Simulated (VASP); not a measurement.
Here is a VASP 6.6.1 calculation.

Contents of INCAR:

```
ALGO = Normal
EDIFF = 1E-6
ENCUT = 520
GGA = PS
ISIF = 2
ISMEAR = 0
LASPH = T
LCHARG = F
LREAL = F
LWAVE = F
NBANDS = 34
NELM = 100
PREC = Accurate
SIGMA = 0.1
```

KPOINTS

```
k-points
0
Gamma
  2 2 1
```

Contents of POSCAR:

```
InSe2
1.0
    3.9270757533     -0.0518420432      0.0414956638
   -0.0518420432      3.8601552368      0.0138576913
    0.1025565645      0.0342492945      9.6935395270
In Se
2 4
Direct
    0.0207369997      0.5039957392      0.7064070105
    0.5041949102      0.0298992359      0.2829245330
   -0.0061395236      0.5209272203      0.3768776956
    0.4822992083      0.0548078754      0.6293459235
   -0.0215138425     -0.0364804405      0.0043115832
    0.4989402611      0.4646776662     -0.0147760375
```

Potentials or basis: VASP PAW PBE potentials, release 64 (In_d, Se).

Run with:

```console
$ cat potpaw_PBE.64/In_d/POTCAR potpaw_PBE.64/Se/POTCAR > POTCAR
$ mpirun -np 1 vasp_std > vasp.out
```

(1) Estimate the largest force.

(2) What does it give for the pressure?

## Answers

(1) 0.652 eV/Å.

(2) -1.0 GPa.

Caveat: the k points lie up to 0.81 Å⁻¹ apart, too coarse for converged energies and pressures of a metal; the PAW data sets were made with another functional, which shifts forces and pressure a little.

Timing: the PBEsol single point behind this (6 atoms in its input) took 41 s of wall time on one MPI rank of Intel Xeon 8481C. The host was shared with other jobs, which can slow a run.
